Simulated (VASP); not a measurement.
Crystal: BAs.

```
B As
1.0
     0.00000    2.38850    2.38850
     2.38850    0.00000    2.38850
     2.38850    2.38850    0.00000
B As
1 1
Direct
  0.00000 0.00000 0.00000
  0.75000 0.75000 0.75000
```

Program: VASP 6.6.1. Alike in all runs: task single point; potentials or basis VASP PAW PBE potentials, release 64 (B, As); no spin polarisation; cell as given; smearing gaussian 0.05 eV.

Task: Order these runs on this cell by their band gap on the k mesh, lowest first.
A. level PBE; k mesh 8 × 8 × 8; cutoff (eV) 500
B. level HSE06; k mesh 4 × 4 × 4; cutoff (eV) 420; grid for exact exchange (PRECFOCK) Normal; share of exact exchange 0.25; screening parameter 0.2079 1/Å
C. level PBE-based global hybrid with 40 % exact exchange; k mesh 4 × 4 × 4; cutoff (eV) 420; grid for exact exchange (PRECFOCK) Normal; share of exact exchange 0.4
D. level PBE-based global hybrid with 30 % exact exchange; k mesh 4 × 4 × 4; cutoff (eV) 420; grid for exact exchange (PRECFOCK) Normal; share of exact exchange 0.3

Result: A (1.19 eV), B (2.11 eV), D (3.18 eV), C (3.80 eV).

Caveats: some runs use coarse meshes.

A k mesh can miss the band edges.

Run times: 4 timed runs behind this (inputs of 2 atoms) needed 13 s to 1.7 min of wall time each, on one MPI rank of Intel Xeon 8481C. Among them: PBE single point, 13 s; HSE06 single point, 72 s. Launch command: `mpirun -np 1 vasp_std > vasp.out`. The times give a sense of scale, and aren't a controlled comparison. The hosts were shared, so the times are rough.
